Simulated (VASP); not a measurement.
# FeCo in VASP: a series of runs, part 2 of 2

VASP 6.6.1. The steps go on from the part before.

### Step 4. Single point, PBEsol, collinear spin, ferromagnetic start

INCAR reads:

```
PREC     = Accurate       # precision mode
ENCUT    = 520            # plane-wave cutoff, eV
EDIFF    = 1E-6           # SCF threshold, eV
ISMEAR   = 0              # smearing method
SIGMA    = 0.1            # smearing width, eV
LREAL    = False          # projectors in reciprocal space
LASPH    = True           # aspherical terms in the spheres
NELM     = 150            # most SCF steps
ALGO     = Normal         # electronic algorithm
ISIF     = 2              # what is computed and relaxed
LWAVE    = False          # write WAVECAR
LCHARG   = True           # write CHGCAR
ISPIN    = 2              # spin polarisation
MAGMOM   = 2.99 2.99 2.99 1.98 1.98 1.98 # initial moments
LORBIT   = 11             # projections on sites
LMAXMIX  = 4              # l up to which the mixer works
LDIPOL   = True         
IDIPOL   = 3            
DIPOL    = 0.5 0.5 0.499
GGA      = PS             # functional
LELF     = True           # ELF
LVHAR    = True         
LVACPOTAV= True         
NBANDS   = 38             # bands
```

KPOINTS reads:

```
regular mesh
0
Gamma
  10 10 1
```

POSCAR reads:

```
FeCo
1.0
    2.8004162579      0.0000000000      0.0000000000
    0.0000000000      2.8004162579      0.0000000000
    0.0000000000      0.0000000000     24.0010406447
Fe Co
3 3
Direct
    0.5000000000      0.5000000000      0.3541513106
    0.5000000000      0.5000000000      0.4708302621
    0.5000000000      0.5000000000      0.5891315348
    0.0000000000      0.0000000000      0.4124907864
    0.0000000000      0.0000000000      0.5280702746
    0.0000000000      0.0000000000      0.6407608833
```

Potentials or basis: VASP PAW PBE potentials, release 64 (Fe, Co).

On the command line:

```
$ cat potpaw_PBE.64/Fe/POTCAR potpaw_PBE.64/Co/POTCAR > POTCAR
$ mpirun -np 1 vasp_std > vasp.out
```

OUTCAR:

```text
PREC = Accurate
   ENCUT = 520
   EDIFF = 1E-6
   ISMEAR = 0
   LREAL = False
   LASPH = True
   NELM = 150
   ISIF = 2
   ISPIN = 2
   LORBIT = 11
   GGA = PS

 ion  position               nearest neighbor table
   1  0.500  0.500  0.354-   4 2.43   4 2.43   4 2.43   4 2.43   2 2.80
   2  0.500  0.500  0.471-   5 2.41   5 2.41   5 2.41   5 2.41   4 2.43   4 2.43   4 2.43   4 2.43
                             1 2.80   3 2.84
   3  0.500  0.500  0.589-   6 2.34   6 2.34   6 2.34   6 2.34   5 2.46   5 2.46   5 2.46   5 2.46
                             2 2.84
   4  0.000  0.000  0.412-   2 2.43   2 2.43   2 2.43   2 2.43   1 2.43   1 2.43   1 2.43   1 2.43
                             5 2.77
   5  0.000  0.000  0.528-   2 2.41   2 2.41   2 2.41   2 2.41   3 2.46   3 2.46   3 2.46   3 2.46
                             6 2.70   4 2.77
   6  0.000  0.000  0.641-   3 2.34   3 2.34   3 2.34   3 2.34   5 2.70

  LATTYP: Found a simple tetragonal cell.
 ALAT       =     2.8004162579
 C/A-ratio  =     8.5705261055

  Lattice vectors:

 A1 = (   2.8004162579,   0.0000000000,   0.0000000000)
 A2 = (   0.0000000000,   2.8004162579,   0.0000000000)
 A3 = (   0.0000000000,   0.0000000000,  24.0010406447)

Analysis of symmetry for initial positions (statically):
=====================================================================
 Subroutine PRICEL returns:
 Original cell was already a primitive cell.

 Routine SETGRP: Setting up the symmetry group for a
 simple tetragonal supercell.

 Subroutine GETGRP returns: Found  8 space group operations
 (whereof  8 operations were pure point group operations)
 out of a pool of 16 trial point group operations.

The static configuration has the point symmetry C_4v.

Analysis of symmetry for dynamics (positions and initial velocities):
=====================================================================
 Subroutine PRICEL returns:
 Original cell was already a primitive cell.

 Routine SETGRP: Setting up the symmetry group for a
 simple tetragonal supercell.

 Subroutine GETGRP returns: Found  8 space group operations
 (whereof  8 operations were pure point group operations)
 out of a pool of 16 trial point group operations.

The dynamic configuration has the point symmetry C_4v.

Analysis of structural, dynamic, and magnetic symmetry:
=====================================================================
 Subroutine PRICEL returns:
 Original cell was already a primitive cell.

 Routine SETGRP: Setting up the symmetry group for a
 simple tetragonal supercell.

 Subroutine GETGRP returns: Found  8 space group operations
 (whereof  8 operations were pure point group operations)
 out of a pool of 16 trial point group operations.

The overall configuration has the point symmetry C_4v.

 Subroutine INISYM returns: Found  8 space group operations
 (whereof  8 operations are pure point group operations),
 and found     1 'primitive' translations

----------------------------------------------------------------------------------------

                                     Primitive cell

  volume of cell :     188.2241

  direct lattice vectors                    reciprocal lattice vectors
     2.800416258  0.000000000  0.000000000     0.357089771  0.000000000  0.000000000
     0.000000000  2.800416258  0.000000000     0.000000000  0.357089771  0.000000000
[... 102 lines left out ...]
   EMIN   =  10.00;   EMAX   =-10.00  energy-range for DOS
   EFERMI =   0.00;   METHOD = LEGACY
   ISMEAR =     0;   SIGMA  =   0.10  broadening in eV -4-tet -1-fermi 0-gaus
   EFERMI_NEDOS =   21; number of points for ismear=-14 and -15
   IALGO  =     38    algorithm
   IMIX   =      4    mixing-type and parameters
     AMIX     =   0.40;   BMIX     =  1.00
     AMIX_MAG =   1.60;   BMIX_MAG =  1.00
  volume/ion in A,a.u.               =      31.37       211.70
  Fermi-wavevector in a.u.,A,eV,Ry     =   1.059351  2.001883 15.268787  1.122224
  Thomas-Fermi vector in A             =   2.194693
   LORBIT       =     11    0 simple, 1 ext, 2 COOP (PROOUT), +10 PAW based schemes
   GGA     = PS    functional components
   LHFCALC =     F    Hartree Fock is set to
   AEXX    =    0.0000 exact exchange contribution
   IVDW    =     0    specifies the selected vdW correction
   LEPSILON=     F    determine dielectric tensor
   LRPA    =     F    only Hartree local field effects (RPA)
 spin polarized calculation
 Gauss-broadening in eV      SIGMA  =   0.10
  energy-cutoff  :      520.00
  volume of cell :      188.22
 maximum number of plane-waves:      5121
 NGX is ok and might be reduce to    24

 dipolmoment           0.000000      0.000000     -0.011705 electrons x Angstroem

 number of electron      51.0000009 magnetization      13.6315571

 dipolmoment           0.000000      0.000000      0.006902 electrons x Angstroem

 Free energy of the ion-electron system (eV)
  ---------------------------------------------------
  ext. energy  EPLUGINS =         0.00000000
  ---------------------------------------------------
  free energy    TOTEN  =       -47.29973527 eV

  energy without entropy =      -47.27587772  energy(sigma->0) =      -47.28780650

 E-fermi :   0.3356     XC(G=0):  -5.5956

 val. band max:        0.3351963340   @ k =   0.5000   0.0000   0.0000
 cond. band min:       0.3498631226   @ k =   0.5000   0.2000   0.0000
 fundamental gap:      0.0146667886
 Fermi energy:         0.3356314727

 spin component 1

 k-point     1 :       0.0000    0.0000    0.0000
  band No.  band energies     occupation
      1      -8.4980      1.00000
      2      -7.2002      1.00000
      3      -5.5396      1.00000
      4      -5.0298      1.00000
      5      -4.9906      1.00000
      6      -4.4905      1.00000
[... 829 lines left out ...]
     36       5.9960      0.00000
     37       7.0225      0.00000
 Fermi energy:         0.3356314727

 spin component 2

 k-point     1 :       0.0000    0.0000    0.0000
  band No.  band energies     occupation
      1      -8.2452      1.00000
      2      -6.9103      1.00000
      3      -5.0640      1.00000
      4      -3.4724      1.00000
      5      -3.2150      1.00000
      6      -3.1389      1.00000
[... 829 lines left out ...]
     36       6.9549      0.00000
     37       8.4381      0.00000
 [bands above 37 left out]

------------------------ aborting loop because EDIFF is reached ----------------------------------------

  FORCE on cell =-STRESS in cart. coord.  units (eV):
  Direction    XX          YY          ZZ          XY          YZ          ZX
  --------------------------------------------------------------------------------------
  -------------------------------------------------------------------------------------
  Total       -3.3402815     -3.3402815     -0.4485956      0.0000000      0.0000000      0.0000000
  in kB      -28.4327196    -28.4327196     -3.8184784      0.0000000      0.0000000      0.0000000
  external PRESSURE =     -20.2279725 kB  Pullay stress =       0.0000000 kB

 VOLUME and BASIS-vectors are now :
 -----------------------------------------------------------------------------
  energy-cutoff  :      520.00
  volume of cell :      188.22
      direct lattice vectors                 reciprocal lattice vectors
     2.800416258  0.000000000  0.000000000     0.357089771  0.000000000  0.000000000
     0.000000000  2.800416258  0.000000000     0.000000000  0.357089771  0.000000000
     0.000000000  0.000000000 24.001040645     0.000000000  0.000000000  0.041664860

 POSITION                                       TOTAL-FORCE (eV/Angst)
 -----------------------------------------------------------------------------------
      1.40021      1.40021      8.50000         0.000000     -0.000000      0.344632
      1.40021      1.40021     11.30042         0.000000      0.000000      0.117081
      1.40021      1.40021     14.13977         0.000000     -0.000000      0.009322
      0.00000      0.00000      9.90021         0.000000     -0.000000     -0.441841
      0.00000      0.00000     12.67424         0.000000     -0.000000      0.003449
      0.00000      0.00000     15.37893         0.000000     -0.000000     -0.032643
 -----------------------------------------------------------------------------------
    total drift:                                0.000000     -0.000000     -0.000497

  FREE ENERGIE OF THE ION-ELECTRON SYSTEM (eV)
  ---------------------------------------------------
  free  energy   TOTEN  =       -47.2997352718 eV

  energy  without entropy=      -47.2758777240  energy(sigma->0) =      -47.28780650

 vacuum level on the upper side and lower side of the slab         4.544         4.385

 total charge

# of ion       s       p       d       tot
------------------------------------------
    1        0.449   0.349   6.138   6.936
    2        0.498   0.569   6.201   7.268
    3        0.505   0.569   6.230   7.303
    4        0.504   0.538   7.269   8.311
    5        0.499   0.538   7.276   8.313
    6        0.481   0.359   7.280   8.121
--------------------------------------------------
tot          2.935   2.922  40.394  46.251

 magnetization (x)

# of ion       s       p       d       tot
------------------------------------------
    1        0.016  -0.004   2.927   2.940
    2       -0.001  -0.041   2.742   2.699
    3       -0.006  -0.040   2.637   2.591
    4       -0.011  -0.050   1.777   1.716
    5       -0.010  -0.046   1.750   1.693
    6       -0.004  -0.019   1.815   1.791
--------------------------------------------------
tot         -0.016  -0.201  13.646  13.429
```

Wall time 21 min (1 thread of Oxide Virtual Turin-like, shared host); peak memory 0.51 GiB.

Results:

```yaml
Free_energy: -47.2997 eV
Largest_force: 0.442 eV/Å
Net_moment: 13.63 μB per cell
Site_moments: Fe +2.94, +2.70, +2.59; Co +1.72, +1.69, +1.79 μB
Valence_electrons_inside_the_program's_atomic_spheres: Fe 6.94, 7.27, 7.30; Co 8.31, 8.12 (each value once)
```

Forces in eV/Å, atoms in the order of the input:
```
Fe   0.000  0.000  0.345
Fe   0.000  0.000  0.117
Fe   0.000  0.000  0.009
Co   0.000  0.000 -0.442
Co   0.000  0.000  0.003
Co   0.000  0.000 -0.033
```

Caveat: the PAW data sets were made with another functional, which shifts forces and pressure a little.
